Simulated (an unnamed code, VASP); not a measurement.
One calculation of ZrO2, two programs

File INCAR:

```
SYSTEM = ZrO2
PREC = Accurate ; ENCUT = 600
EDIFF = 1E-6 ; ISMEAR = 0
SIGMA = 0.02 ; LREAL = .False.
LASPH = .True. ; NELM = 200
ALGO = Normal ; ISIF = 2
LWAVE = .False. ; LCHARG = .False.
LMAXMIX = 4 ; LDAU = .True.
LDAUTYPE = 2 ; LDAUL = 2 -1
LDAUU = 2 0 ; LDAUJ = 0 0
LDAUPRINT = 1 ; GGA = PE
NBANDS = 33 ; GGA_COMPAT = .False.
```

Contents of KPOINTS:

```
Automatic mesh
0
Gamma
  8 8 8
  0 0 0
```

The input POSCAR:

```
ZrO2
1.0
   -2.0486253360      2.0486253360      5.5206217580
    2.0486253360     -2.0486253360      5.5206217580
    2.0486253360      2.0486253360     -5.5206217580
Zr O
2 4
Direct
    0.0000000000      0.0000000000      0.0000000000
    0.7500000000      0.2500000000      0.5000000000
    0.8009046070      0.8009046070      0.0000000000
    0.1990953930      0.1990953930      0.0000000000
    0.9490953930      0.4490953930      0.5000000000
    0.5509046070      0.0509046070      0.5000000000
```

Input for the unnamed code:

```yaml
crystal:
  lattice:
    - [-2.048625336, 2.048625336, 5.520621758]
    - [2.048625336, -2.048625336, 5.520621758]
    - [2.048625336, 2.048625336, -5.520621758]
  atoms:
    - { symbol: Zr, position: [0.0, 0.0, 0.0] }
    - { symbol: Zr, position: [0.75, 0.25, 0.5] }
    - { symbol: O, position: [0.800904607, 0.800904607, 0.0] }
    - { symbol: O, position: [0.199095393, 0.199095393, 0.0] }
    - { symbol: O, position: [0.949095393, 0.449095393, 0.5] }
    - { symbol: O, position: [0.550904607, 0.050904607, 0.5] }
basis:
  ecutwfc: 420
kpoints:
  mp_grid: { grid: [8, 8, 8] }
hamiltonian:
  xc: pbe
  hubbard: { sites: [{ species: Zr, l: d, u_eff: 2.0 }], double_counting: fll }
scf:
  occupations: { method: gaussian, width: 0.02 }
  convergence: { dr2_threshold: 1.0e-11 }
output:
  forces: true
  eigenvalues: true
  stress: true
```

Alike in both runs: task single point; functional PBE; k mesh 8 × 8 × 8; occupations gaussian, width 0.02 eV; no spin polarisation; Hubbard terms Zr d U = 2.0 eV.

```csv
,VASP,unnamed code
version,VASP 6.6.1,unnamed code
potentials or method,"VASP PAW PBE potentials, release 64 (Zr_sv, O), cutoff 600 eV","scalar-relativistic, plane waves, PAW"
valence electrons in the cell,48,48
```

|  | VASP | unnamed code | unnamed code less VASP |
| --- | --- | --- | --- |
| gap on the k mesh at the Fermi level (eV) | 4.11 | 4.12 | +0.010 |
| pressure (GPa) | -5.8 | -7.3 | -1.48 |
| traceless stress, the component that is largest in VASP (GPa) | -0.56 | -0.29 | +0.271 |
| rms of the force components (eV/Å) | 0.015 | 0.007 | -0.0079 |

The programs project onto different local orbitals, so the same U acts differently, and such runs can settle in different states. Atom by atom the forces differ by 0.022 eV/Å (rms over components).

Run times:

|  | unnamed code | VASP |
| --- | --- | --- |
| wall time | 16 s | not given |
| run on | 1 thread | 1 core |
| processor | Arm Neoverse V1 | Intel Xeon 6975P-C (Granite Rapids) |
| launch command | `dft run input.yaml --threads 1 --pin off --max-ram 2560MiB --backend cpu --events-out ev --progress --plain --runs-dir out` | `mpirun -np 1 vasp_std > vasp.out` |

Each time is that of a single run on a host shared with other jobs, which can slow it. A run may also have computed things that aren't shown. The unnamed code was a development build. These times show the scale of the cost.
